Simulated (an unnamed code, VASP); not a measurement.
# One calculation of AlIn2Sb2As, two programs

The input INCAR:

```
PREC = Accurate
ENCUT = 600
EDIFF = 1E-6
ISMEAR = 0
SIGMA = 0.1
LREAL = F
LASPH = T
NELM = 80
ALGO = Normal
ISIF = 3
LWAVE = F
LCHARG = F
GGA = PE
IBRION = 2
NSW = 100
EDIFFG = -0.01
```

The input KPOINTS:

```
regular mesh
0
Gamma
  12 12 4
```

Contents of POSCAR:

```
AlIn2Sb2As
1.0
    5.2121008225      0.0000000000      0.0000000000
   -2.6060504112      4.5138117193      0.0000000000
    0.0000000000      0.0000000000     10.5064149381
Al In Sb As
1 2 2 1
Direct
    0.0000000000      0.0000000000      0.0000000000
    0.3333333333      0.6666666667      0.0000000000
    0.6666666667      0.3333333333      0.0000000000
    0.0000000000      0.0000000000      0.7433988403
    0.0000000000      0.0000000000      0.2566011597
    0.0000000000      0.0000000000      0.5000000000
```

Input for the unnamed code:

```yaml
crystal:
  lattice:
    - [5.2121008225, 0.0, 0.0]
    - [-2.6060504112, 4.5138117193, 0.0]
    - [0.0, 0.0, 10.5064149381]
  atoms:
    - { symbol: Al, position: [0.0, 0.0, 0.0] }
    - { symbol: In, position: [0.3333333333, 0.6666666667, 0.0] }
    - { symbol: In, position: [0.6666666667, 0.3333333333, 0.0] }
    - { symbol: Sb, position: [0.0, 0.0, 0.7433988403] }
    - { symbol: Sb, position: [0.0, 0.0, 0.2566011597] }
    - { symbol: As, position: [0.0, 0.0, 0.5] }
basis:
  ecutwfc: 420
kpoints:
  mp_grid: { grid: [12, 12, 4] }
hamiltonian:
  xc: pbe
scf:
  occupations: { method: gaussian, width: 0.1 }
output:
  forces: true
  stress: true
  eigenvalues: true
relax:
  adjacent_minimum: "off"
  f_tol: 0.01
  max_steps: 80
  cell: { stress_tol: 0.05 }
```

Alike in both runs: task relaxation of cell and atoms; functional PBE; k mesh 12 × 12 × 4; occupations gaussian, width 0.1 eV; no spin polarisation.

|  | VASP | unnamed code |
| --- | --- | --- |
| version | VASP 6.6.1 | unnamed code |
| potentials or method | VASP PAW PBE potentials, release 64 (Al, In_d, Sb, As) | scalar-relativistic, plane waves, PAW |
| plane-wave cutoff (eV) | 600 | 420 |
| valence electrons in the cell | 44 | 74 |

|  | VASP | unnamed code | unnamed code less VASP |
| --- | --- | --- | --- |
| gap on the k mesh at the Fermi level, each at its own relaxed structure (eV) | none | none | - |
| relaxed volume (Å³/atom) | 41.56 | 41.45 | -0.110 |
| relaxed length of the cell vector where the two differ most in proportion (Å) | 5.268 | 5.263 | -0.0049 |

A gap of «none» marks a metal or a gap that the smearing closes. VASP's potentials hold 44 valence electrons a cell and the unnamed code's 74, so a difference there can come from the potentials and not from the codes.

Neither program's run includes spin-orbit coupling.

Time and hardware:

- unnamed code: 123 s of wall time on 1 thread of an Arm Neoverse V2, started by `dft run input.yaml --threads 1 --pin off --max-ram 2560MiB --backend cpu --events-out ev --progress --plain --runs-dir out`.

Each time is that of a single run on a shared host, so it is rough. The unnamed code's time covers its whole relaxation, of 4 steps. The unnamed code was a development build. These times show the scale of the cost.
